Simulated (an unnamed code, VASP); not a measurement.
# MoSeO: VASP beside the unnamed code

```xyz
3
Lattice="3.1195 0.0000 0.0000 -1.5598 2.7016 0.0000 0.0000 0.0000 29.7142" Properties=species:S:1:pos:R:3 pbc="T T T"
Mo    0.0000    0.0000    9.2606
O     0.0000    1.8011   10.2601
Se    1.5598    0.9005    7.4793
```

Alike in both runs: task single point; functional PBE; k mesh 12 × 12 × 1; occupations fermi-dirac, width 0.02 eV; no spin polarisation.

|  | VASP | unnamed code |
| --- | --- | --- |
| version | VASP 6.6.1 | unnamed code |
| potentials or method | VASP PAW PBE potentials, release 64 (Mo_sv, O, Se) | plane waves, PAW |
| plane-wave cutoff (eV) | 520 | 420 |
| valence electrons in the cell | 26 | 36 |

VASP gave:

| Property | Result |
| --- | --- |
| rms of the force components (eV/Å) | 0.177 |

What did the unnamed code give for the same quantities?

rms of the force components (eV/Å): 0.159.

Atom by atom the forces differ by 0.018 eV/Å (rms over components). With one functional, cell and mesh, what is left measures potentials, basis and numerics. VASP's potentials hold 26 valence electrons a cell and the unnamed code's 36, so a difference there can come from the potentials and not from the codes.

Time and hardware:

- unnamed code: 7.8 s of wall time on 2 threads of an Arm Neoverse V1, started by `dft run input.yaml --threads 2 --pin off --max-ram 2764MiB --backend cpu --events-out ev --progress --plain --runs-dir out`.

Each run was timed once on a host shared with other jobs, which can slow it. A run may also have computed things that aren't shown. The unnamed code was a development build. These times show the scale of the cost.
